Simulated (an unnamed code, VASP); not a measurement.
Sc3AlP in VASP and in the unnamed code

INCAR

```
SYSTEM = Sc3AlP
  PREC = Accurate
  ENCUT = 520
  EDIFF = 1E-7
  ISMEAR = 0
  SIGMA = 0.1
  LREAL = .FALSE.
  LASPH = .TRUE.
  NELM = 150
  ALGO = Normal
  ISIF = 2
  LWAVE = .FALSE.
  LCHARG = .FALSE.
  ISPIN = 2
  MAGMOM = 1 1 1 0 0
  LORBIT = 11
  LMAXMIX = 4
  GGA = PE
  NBANDS = 32
```

The input KPOINTS:

```
regular mesh
0
G
  4 4 4
  0 0 0
```

POSCAR

```
Sc3AlP
1.0
    4.9913421741      0.0000000000      0.0000000000
    0.0000000000      4.9913421741      0.0000000000
    0.0000000000      0.0000000000      4.9913421741
Sc Al P
3 1 1
Direct
    0.5000000000      0.0000000000      0.0000000000
    0.0000000000      0.5000000000      0.0000000000
    0.0000000000      0.0000000000      0.5000000000
    0.0000000000      0.0000000000      0.0000000000
    0.5000000000      0.5000000000      0.5000000000
```

Input for the unnamed code:

```yaml
crystal:
  lattice:
    - [4.9913421741, 0.0, 0.0]
    - [0.0, 4.9913421741, 0.0]
    - [0.0, 0.0, 4.9913421741]
  atoms:
    - { symbol: Sc, position: [0.5, 0.0, 0.0], spin: 1.0 }
    - { symbol: Sc, position: [0.0, 0.5, 0.0], spin: 1.0 }
    - { symbol: Sc, position: [0.0, 0.0, 0.5], spin: 1.0 }
    - { symbol: Al, position: [0.0, 0.0, 0.0] }
    - { symbol: P, position: [0.5, 0.5, 0.5] }
basis:
  ecutwfc: 420
kpoints:
  mp_grid: { grid: [4, 4, 4] }
hamiltonian:
  xc: pbe
scf:
  occupations: { method: gaussian, width: 0.1 }
  lower_state_search: "off"
output:
  forces: true
  stress: true
  eigenvalues: true
  populations: true
magnetization:
  spin_polarized: true
```

Change from the starting cell: species swapped into the KTaO3 type (Pm-3m, No. 221).

Alike in both runs: task single point; functional PBE; k mesh 4 × 4 × 4; occupations gaussian, width 0.1 eV; collinear spin.

|  | VASP | unnamed code |
| --- | --- | --- |
| version | VASP 6.6.1 | unnamed code |
| potentials or method | VASP PAW PBE potentials, release 64 (Sc_sv, Al, P) | scalar-relativistic, plane waves, PAW |
| plane-wave cutoff (eV) | 520 | 420 |
| valence electrons in the cell | 41 | 41 |

|  | VASP | unnamed code | unnamed code less VASP |
| --- | --- | --- | --- |
| gap on the k mesh at the Fermi level (eV) | none | none | - |
| pressure (GPa) | 0.4 | 0.4 | -0.06 |
| net moment per atom (μB) | 0.00 | 0.00 | 0.000 |

A gap of «none» marks a metal or a gap that the smearing closes. The unnamed code's warnings: seeded moment not kept.

Time and hardware:

- unnamed code: 9.5 s of wall time on 1 thread of an Intel Xeon Platinum 8259CL (Skylake/Cascade Lake), started by `dft run input.yaml --threads 1 --pin off --max-ram 2560MiB --backend cpu --events-out ev --progress --plain --runs-dir out`.

Each time is that of a single run on a shared host, so it is rough. A time includes anything else that the run computed. The unnamed code was a development build.
